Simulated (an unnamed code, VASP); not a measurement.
**ZnCd3SO: VASP beside the unnamed code**

File INCAR:

```
SYSTEM = ZnCd3SO
ALGO     = Normal         ! electronic algorithm
EDIFF    = 1E-7           ! SCF threshold, eV
EDIFFG   = -0.04          ! ionic threshold
ENCUT    = 600            ! plane-wave cutoff, eV
GGA      = PE             ! functional
IBRION   = 2              ! ionic algorithm
ISIF     = 3              ! what is computed and relaxed
ISMEAR   = 0              ! smearing method
ISPIN    = 2              ! spin polarisation
LASPH    = .True.         ! aspherical terms in the spheres
LCHARG   = .False.        ! write CHGCAR
LORBIT   = 11             ! projections on sites
LREAL    = .False.        ! projectors in reciprocal space
LWAVE    = .False.        ! write WAVECAR
MAGMOM   = 0 0 0 0 0 1    ! initial moments
NELM     = 150            ! most SCF steps
NSW      = 90             ! ionic steps
PREC     = Accurate       ! precision mode
SIGMA    = 0.1            ! smearing width, eV
```

Contents of KPOINTS:

```
k-points
0
Gamma
  4 4 4
  0 0 0
```

The input POSCAR:

```
ZnCd3SO
1.0
    4.9019509800      0.0000000000      0.0000000000
    0.0000000000      4.9019509800      0.0000000000
    0.0000000000      0.0000000000      4.9680921400
Zn Cd S O
1 3 1 1
Direct
    0.5000000000      0.5000000000      0.0000000000
    0.5000000000      0.0000000000      0.0000000000
    0.0000000000      0.5000000000      0.0000000000
    0.0000000000      0.0000000000      0.0000000000
    0.5000000000      0.5000000000      0.5000000000
    0.0000000000      0.0000000000      0.5000000000
```

Input for the unnamed code:

```yaml
crystal:
  lattice:
    - [4.90195098, 0.0, 0.0]
    - [0.0, 4.90195098, 0.0]
    - [0.0, 0.0, 4.96809214]
  atoms:
    - { symbol: Zn, position: [0.5, 0.5, 0.0] }
    - { symbol: Cd, position: [0.5, 0.0, 0.0] }
    - { symbol: Cd, position: [0.0, 0.5, 0.0] }
    - { symbol: Cd, position: [0.0, 0.0, 0.0] }
    - { symbol: S, position: [0.5, 0.5, 0.5] }
    - { symbol: O, position: [0.0, 0.0, 0.5], spin: 1.0 }
basis:
  ecutwfc: 420
kpoints:
  mp_grid: { grid: [4, 4, 4] }
hamiltonian:
  xc: pbe
scf:
  occupations: { method: gaussian, width: 0.1 }
  lower_state_search: "off"
output:
  forces: true
  stress: true
  eigenvalues: true
  populations: true
magnetization:
  spin_polarized: true
relax:
  adjacent_minimum: "off"
  f_tol: 0.04
  max_steps: 70
  cell: { stress_tol: 0.4 }
```

Alike in both runs: task relaxation of cell and atoms; functional PBE; k mesh 4 × 4 × 4; occupations gaussian, width 0.1 eV; collinear spin.

|  | VASP | unnamed code |
| --- | --- | --- |
| version | VASP 6.6.1 | unnamed code |
| potentials or method | VASP PAW PBE potentials, release 64 (Zn, Cd, S, O), cutoff 600 eV | scalar-relativistic, plane waves, PAW |
| valence electrons in the cell | 60 | 84 |

```csv
,VASP,unnamed code,unnamed code less VASP
"gap on the k mesh at the Fermi level, each at its own relaxed structure (eV)",none,none,-
net moment per atom (μB),0.00,0.00,0.000
relaxed volume (Å³/atom),25.32,26.03,+0.710
relaxed length of the cell vector where the two differ most in proportion (Å),5.980,6.084,+0.1045
```

A gap of «none» marks a metal or a gap that the smearing closes. VASP's potentials hold 60 valence electrons a cell and the unnamed code's 84, so a difference there can come from the potentials and not from the codes. The unnamed code's warnings: seeded moment not kept.

Noted on VASP's run: the volume moved by over 15 %.

How long it took:

- unnamed code: 135 s of wall time on 1 thread of an Intel Xeon 6975P-C (Granite Rapids), started by `dft run input.yaml --threads 1 --pin off --max-ram 2560MiB --backend cpu --events-out ev --progress --plain --runs-dir out`.

Each time is that of a single run on a shared host, so it is rough. The unnamed code's time covers its whole relaxation, of 12 steps. The unnamed code was a development build.
